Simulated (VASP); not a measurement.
Write the native input for VASP 6.6.1 that does the following.

- Task: single point
- Functional: PBE
- Potentials or basis: VASP PAW PBE potentials, release 64 (B, Bi_d)
- Cutoff: 520 eV
- k mesh: 3 × 3 × 4
- Occupations: gaussian, width 0.1 eV
- Spin: no spin polarisation
- Dipole correction: no
- Further INCAR settings: ALGO = Fast; EDIFF = 1e-06; NBANDS = 58

The structure of Bi3B lies in POSCAR:

```
Bi3B
1.0
    8.6870914873      0.0000000000      0.0000000000
   -4.3435457437      7.5232419130      0.0000000000
    0.0000000000      0.0000000000      3.5638825529
B Bi
2 6
Direct
    0.3333333333      0.6666666667      0.2500000000
    0.6666666667      0.3333333333      0.7500000000
    0.7914370959      0.5828741917      0.2500000000
    0.2085629041      0.7914370959      0.7500000000
    0.4171258083      0.2085629041      0.2500000000
    0.2085629041      0.4171258083      0.7500000000
    0.7914370959      0.2085629041      0.2500000000
    0.5828741917      0.7914370959      0.7500000000
```

These files were run (other wordings do the same):

INCAR

```
PREC = Accurate ; ENCUT = 520
EDIFF = 1E-6 ; ISMEAR = 0
SIGMA = 0.1 ; LREAL = False
LASPH = True ; NELM = 100
ALGO = Fast ; ISIF = 2
LWAVE = False ; LCHARG = False
GGA = PE ; NBANDS = 58
```

KPOINTS

```
Automatic mesh
0
Gamma
  3 3 4
```

Potentials or basis: VASP PAW PBE potentials, release 64 (B, Bi_d).

The run is started by

```console
$ cat potpaw_PBE.64/B/POTCAR potpaw_PBE.64/Bi_d/POTCAR > POTCAR
$ mpirun -np 1 vasp_std > vasp.out
```

It gave:

The pressure is -0.2 GPa, the largest force is 0.033 eV/Å and the band gap on the k mesh is zero (bands 48 and 49 overlap by 2.30 eV).

Caveat: the k points lie up to 0.44 Å⁻¹ apart, too coarse for converged energies and pressures of a metal; spin-orbit coupling is left out, which moves the levels of the heavy elements.

It took 2.2 min on 1 thread of AMD EPYC 9R45 96-Core Processor (Zen 5), with other jobs on the host, peak memory 0.36 GiB.
